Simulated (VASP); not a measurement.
# B33As32 (a cell with a defect) in VASP: single point with PBEsol

Aim: the single point of B33As32 (a cell with a defect) with PBEsol.

All numbers are computed with VASP 6.6.1; they aren't measurements. Logs are shortened: lines on timing, memory, paths and dates and some standing lists are left out, and cuts for length are marked.

## 1. The cell of the first run

The cell holds a defect, 65 atoms: a = 9.536 Å, b = 9.536 Å, c = 9.536 Å, α = 90.00°, β = 90.00°, γ = 90.00°.

## 2. Single point, PBEsol

INCAR

```
  PREC = Accurate
  ENCUT = 420
  EDIFF = 1E-6
  ISMEAR = -1
  SIGMA = 0.05
  LREAL = Auto
  LASPH = T
  NELM = 120
  ALGO = Normal
  ISIF = 2
  LWAVE = F
  LCHARG = F
  GGA = PS
  NBANDS = 168
  NELECT = 258.0
  ISYM = 0
  GGA_COMPAT = F
```

KPOINTS

```
Automatic mesh
0
Gamma
  1 1 1
  0.25 0.25 0.25
```

POSCAR

```
B33As32
1.0
    9.5357640000      0.0000000000      0.0000000000
    0.0000000000      9.5357640000      0.0000000000
    0.0000000000      0.0000000000      9.5357640000
B As
33 32
Direct
    0.9997470000      0.0000780000      0.9994360000
    0.9997530000      0.0001050000      0.4989240000
    0.9992700000      0.5000130000      0.9989460000
    0.0000770000      0.5000490000      0.4995700000
    0.4992400000      0.0001110000      0.9994600000
    0.4999140000      0.0001330000      0.4995910000
    0.4999100000      0.5000640000      0.9997450000
    0.5029920000      0.4217690000      0.5027010000
    0.2497920000      0.2509280000      0.0003330000
    0.2447470000      0.2429510000      0.4972490000
    0.2494680000      0.7496280000      0.9985810000
    0.2429350000      0.7592290000      0.5003450000
    0.7499670000      0.2507370000      0.9990940000
    0.7570960000      0.2411870000      0.5008600000
    0.7496440000      0.7491320000      0.0001840000
    0.7554570000      0.7574220000      0.4975750000
    0.2480990000      0.9996510000      0.2477940000
    0.2485710000      0.0008860000      0.7507970000
    0.2501810000      0.5007580000      0.2498560000
    0.2512050000      0.5002280000      0.7485350000
    0.7511270000      0.0009050000      0.2482310000
    0.7511440000      0.9993110000      0.7508390000
    0.7488740000      0.5002490000      0.2508580000
    0.7483970000      0.4986750000      0.7480860000
    0.0006180000      0.2509390000      0.2494510000
    0.9994250000      0.2507600000      0.7496270000
    0.9989150000      0.7496030000      0.2491210000
    0.0004780000      0.7491040000      0.7493190000
    0.4975860000      0.2429670000      0.2444270000
    0.5012170000      0.2411630000      0.7567890000
    0.5006910000      0.7592530000      0.2426060000
    0.4979000000      0.7574140000      0.7551260000
    0.4964330000      0.5796060000      0.4960870000
    0.1244820000      0.1262560000      0.1241940000
    0.1217950000      0.1231170000      0.6253050000
    0.1241250000      0.6252800000      0.1237850000
    0.1257630000      0.6253360000      0.6233980000
    0.6256310000      0.1231340000      0.1214780000
    0.6263040000      0.1225070000      0.6259830000
    0.6237350000      0.6253530000      0.1254510000
    0.6349800000      0.6448890000      0.6346450000
    0.3756900000      0.3758940000      0.1253550000
    0.3660150000      0.3529640000      0.6369390000
    0.3741380000      0.8784430000      0.1205320000
    0.3735770000      0.8782150000      0.6256100000
    0.8750540000      0.3760020000      0.1246690000
    0.8751660000      0.3748830000      0.6236900000
    0.8751030000      0.8748210000      0.1241620000
    0.8783780000      0.8776510000      0.6256330000
    0.3737720000      0.1219880000      0.3734750000
    0.3742660000      0.1224980000      0.8789530000
    0.3621070000      0.6497770000      0.3617640000
    0.3757660000      0.6251460000      0.8747230000
    0.8792710000      0.1224960000      0.3739310000
    0.8754550000      0.1260010000      0.8750960000
    0.8750510000      0.6251380000      0.3754580000
    0.8745840000      0.6248190000      0.8743000000
    0.1256780000      0.3758620000      0.3753670000
    0.1250280000      0.3759780000      0.8747540000
    0.1208020000      0.8784260000      0.3738230000
    0.1244420000      0.8748160000      0.8747700000
    0.6372460000      0.3530320000      0.3657030000
    0.6240390000      0.3748830000      0.8748530000
    0.6259390000      0.8782500000      0.3732750000
    0.6259460000      0.8776470000      0.8780810000
```

Potentials or basis: VASP PAW PBE potentials, release 64 (B, As).

Launch:

```
$ cat potpaw_PBE.64/B/POTCAR potpaw_PBE.64/As/POTCAR > POTCAR
$ mpirun -np 1 vasp_std > vasp.out
```

OUTCAR:

```text
PREC = Accurate
   ENCUT = 420
   EDIFF = 1E-6
   ISMEAR = -1
   LREAL = Auto
   LASPH = T
   NELM = 120
   ISIF = 2
   GGA = PS
   NELECT = 258.0
   ISYM = 0

 ion  position               nearest neighbor table
   1  1.000  0.000  0.999-  55 2.06  61 2.06  48 2.06  34 2.07
   2  1.000  0.000  0.499-  60 2.03  54 2.03  49 2.04  35 2.05
   3  0.999  0.500  0.999-  46 2.06  59 2.06  57 2.06  36 2.06
   4  0.000  0.500  0.500-  58 2.06  47 2.06  56 2.06  37 2.06
   5  0.499  0.000  0.999-  44 2.03  51 2.03  65 2.04  38 2.05
   6  0.500  0.000  0.500-  50 2.06  64 2.06  45 2.06  39 2.07
   7  0.500  0.500  1.000-  42 2.06  63 2.06  53 2.06  40 2.06
   8  0.503  0.422  0.503-  33 1.51  43 1.94  62 1.94
   9  0.250  0.251  0.000-  34 2.06  51 2.06  59 2.07  42 2.07
  10  0.245  0.243  0.497-  35 2.04  43 2.05  50 2.06  58 2.06
  11  0.249  0.750  0.999-  61 2.06  53 2.06  36 2.06  44 2.07
  12  0.243  0.759  0.500-  60 2.03  52 2.03  37 2.06  45 2.07
  13  0.750  0.251  0.999-  55 2.06  63 2.06  38 2.06  46 2.07
  14  0.757  0.241  0.501-  54 2.03  62 2.03  39 2.06  47 2.07
[... 16 lines left out ...]
  31  0.501  0.759  0.243-  44 2.03  52 2.03  40 2.06  64 2.07
  32  0.498  0.757  0.755-  41 2.04  65 2.04  53 2.06  45 2.06
  33  0.496  0.580  0.496-   8 1.51  52 1.93  41 1.97
  34  0.124  0.126  0.124-  25 2.06  17 2.06   9 2.06   1 2.07
  35  0.122  0.123  0.625-  10 2.04   2 2.05  26 2.06  18 2.06
  36  0.124  0.625  0.124-  27 2.06  11 2.06   3 2.06  19 2.07
  37  0.126  0.625  0.623-  12 2.06   4 2.06  28 2.06  20 2.07
  38  0.626  0.123  0.121-  29 2.04   5 2.05  13 2.06  21 2.06
  39  0.626  0.123  0.626-  22 2.05  30 2.06  14 2.06   6 2.07
[... 24 lines left out ...]
  64  0.626  0.878  0.373-  21 2.05   6 2.06  16 2.06  31 2.07
  65  0.626  0.878  0.878-   5 2.04  32 2.04  22 2.06  15 2.06

IMPORTANT INFORMATION: All symmetrisations will be switched off!
NOSYMM: (Re-)initialisation of all symmetry stuff for point group C_1.

----------------------------------------------------------------------------------------

                                     Primitive cell

  volume of cell :     867.0946

  direct lattice vectors                    reciprocal lattice vectors
     9.535764000  0.000000000  0.000000000     0.104868367  0.000000000  0.000000000
     0.000000000  9.535764000  0.000000000     0.000000000  0.104868367  0.000000000
     0.000000000  0.000000000  9.535764000     0.000000000  0.000000000  0.104868367

  length of vectors
     9.535764000  9.535764000  9.535764000     0.104868367  0.104868367  0.104868367

  position of ions in fractional coordinates (direct lattice)
     0.999747000  0.000078000  0.999436000
     0.999753000  0.000105000  0.498924000
     0.999270000  0.500013000  0.998946000
     0.000077000  0.500049000  0.499570000
     0.499240000  0.000111000  0.999460000
[... 188 lines left out ...]
   TEBEG  =    0.0;   TEEND  =   0.0 temperature during run
   PSTRESS=    0.0 pullay stress
   NELECT =     258.0000    total number of electrons
   NUPDOWN=      -1.0000    fix difference up-down
   EMIN   =  10.00;   EMAX   =-10.00  energy-range for DOS
   EFERMI =   0.00;   METHOD = LEGACY
   ISMEAR =    -1;   SIGMA  =   0.05  broadening in eV -4-tet -1-fermi 0-gaus
   EFERMI_NEDOS =   21; number of points for ismear=-14 and -15
   IALGO  =     38    algorithm
   IMIX   =      4    mixing-type and parameters
     AMIX     =   0.40;   BMIX     =  1.00
     AMIX_MAG =   1.60;   BMIX_MAG =  1.00
  volume/ion in A,a.u.               =      13.34        90.02
  Fermi-wavevector in a.u.,A,eV,Ry     =   1.092931  2.065339 16.252121  1.194497
  Thomas-Fermi vector in A             =   2.229206
   LORBIT       =      0    0 simple, 1 ext, 2 COOP (PROOUT), +10 PAW based schemes
   GGA     = PS    functional components
   LHFCALC =     F    Hartree Fock is set to
   AEXX    =    0.0000 exact exchange contribution
   IVDW    =     0    specifies the selected vdW correction
   LEPSILON=     F    determine dielectric tensor
   LRPA    =     F    only Hartree local field effects (RPA)
 non-spin polarized calculation
  energy-cutoff  :      420.00
  volume of cell :      867.09
 maximum number of plane-waves:     16959
   NGX = 31   NGY = 31   NGZ = 31

 number of electron     257.9999955 magnetization

 Free energy of the ion-electron system (eV)
  ---------------------------------------------------
  ext. energy  EPLUGINS =         0.00000000
  ---------------------------------------------------
  free energy    TOTEN  =      -399.05190917 eV

  energy without entropy =     -399.05190732  energy(sigma->0) =     -399.05190824

 E-fermi :   6.4485     XC(G=0): -10.7809

 val. band max:        5.7387021228   @ k =   0.2500  -0.2500   0.2500
 cond. band min:       7.1635306654   @ k =   0.2500   0.2500   0.2500
 fundamental gap:      1.4248285426
 Fermi energy:         6.4484530645

 k-point     1 :       0.2500    0.2500    0.2500
  band No.  band energies     occupation
      1      -9.1351      2.00000
      2      -8.4753      2.00000
      3      -8.4616      2.00000
      4      -8.4527      2.00000
      5      -7.8396      2.00000
      6      -7.8108      2.00000
[... 565 lines left out ...]
    140       8.8557      0.00000
    141       8.9009      0.00000
 [bands above 141 left out]

------------------------ aborting loop because EDIFF is reached ----------------------------------------

  FORCE on cell =-STRESS in cart. coord.  units (eV):
  Direction    XX          YY          ZZ          XY          YZ          ZX
  --------------------------------------------------------------------------------------
  -------------------------------------------------------------------------------------
  Total        4.8449790     16.7074020      4.8610439     -2.0234411     -2.0292896     -0.6533433
  in kB        8.9523283     30.8711651      8.9820122     -3.7388209     -3.7496275     -1.2072175
  external PRESSURE =      16.2685019 kB  Pullay stress =       0.0000000 kB

 VOLUME and BASIS-vectors are now :
 -----------------------------------------------------------------------------
  energy-cutoff  :      420.00
  volume of cell :      867.09
      direct lattice vectors                 reciprocal lattice vectors
     9.535764000  0.000000000  0.000000000     0.104868367  0.000000000  0.000000000
     0.000000000  9.535764000  0.000000000     0.000000000  0.104868367  0.000000000
     0.000000000  0.000000000  9.535764000     0.000000000  0.000000000  0.104868367

 POSITION                                       TOTAL-FORCE (eV/Angst)
 -----------------------------------------------------------------------------------
      9.53335      0.00074      9.53039         0.030236      0.047738      0.029050
      9.53341      0.00100      4.75762         0.041817      0.046637      0.174716
      9.52880      4.76801      9.52571         0.040984      0.061786      0.039247
      0.00073      4.76835      4.76378         0.030000      0.040287      0.021432
      4.76063      0.00106      9.53061         0.174320      0.046258      0.040856
      4.76706      0.00127      4.76398         0.029132      0.026270      0.031808
[... 57 lines left out ...]
      5.96881      8.37478      3.55946        -0.009218     -0.019399     -0.006053
      5.96887      8.36903      8.37317        -0.118571     -0.035768     -0.014957
 -----------------------------------------------------------------------------------
    total drift:                               -0.008907     -0.030151     -0.012440

  FREE ENERGIE OF THE ION-ELECTRON SYSTEM (eV)
  ---------------------------------------------------
  free  energy   TOTEN  =      -399.0519091699 eV

  energy  without entropy=     -399.0519073185  energy(sigma->0) =     -399.05190824
```

It took 25 min on 1 thread of Intel Xeon 8259CL, shared host; peak memory 0.7 GiB.

What came out:

* Free energy: -399.0519 eV
* Largest force: 0.342 eV/Å

Forces on the atoms (eV/Å):
```
B    0.030  0.048  0.029
B    0.042  0.047  0.175
B    0.041  0.062  0.039
B    0.030  0.040  0.021
B    0.174  0.046  0.041
B    0.029  0.026  0.032
B    0.021  0.041  0.030
B   -0.078  0.051 -0.078
B    0.032  0.062  0.036
B    0.033  0.004  0.139
B    0.042  0.037  0.029
B    0.034  0.009  0.120
B    0.039  0.040  0.039
B    0.037  0.032  0.141
B    0.032  0.041  0.034
B    0.032  0.025  0.072
B    0.049  0.026  0.052
B    0.025  0.042  0.035
B    0.010  0.054  0.010
B    0.047  0.045  0.009
B    0.034  0.040  0.029
B    0.040  0.047  0.038
B    0.007  0.045  0.050
B    0.036  0.024  0.033
B    0.038  0.063  0.034
B    0.041  0.038  0.038
B    0.028  0.037  0.046
B    0.034  0.042  0.032
B    0.135  0.005  0.036
B    0.138  0.034  0.037
B    0.119  0.009  0.038
B    0.071  0.025  0.033
B    0.241 -0.008  0.243
As  -0.038 -0.047 -0.042
As  -0.044 -0.036 -0.079
As  -0.028 -0.051 -0.028
As  -0.034 -0.041 -0.022
As  -0.078 -0.034 -0.044
As  -0.013 -0.100 -0.017
As  -0.012 -0.046 -0.045
As  -0.126  0.134 -0.124
As  -0.019 -0.043 -0.023
As  -0.237 -0.001 -0.056
As  -0.122 -0.044 -0.055
As  -0.003 -0.015 -0.008
As  -0.031 -0.073 -0.035
As  -0.026 -0.032 -0.021
As  -0.031 -0.047 -0.037
As  -0.016 -0.037 -0.116
As  -0.033  0.002 -0.041
As  -0.105 -0.048 -0.053
As  -0.095 -0.125 -0.097
As  -0.023 -0.020 -0.055
As  -0.056 -0.045 -0.101
As  -0.042 -0.049 -0.035
As  -0.053 -0.020 -0.033
As  -0.037 -0.066 -0.040
As  -0.026 -0.038 -0.019
As  -0.043 -0.069 -0.032
As  -0.048 -0.044 -0.123
As  -0.029 -0.048 -0.030
As  -0.057 -0.008 -0.240
As  -0.029 -0.035 -0.023
As  -0.009 -0.019 -0.006
As  -0.119 -0.036 -0.015
```

Caveat: the k points lie up to 0.66 Å⁻¹ apart; the cell carries a net charge on a neutralising background, which shifts energy and pressure; the cell is charged against a uniform background, so pressure and absolute levels hang on convention; the PAW data sets were made with another functional, which shifts forces and pressure a little.
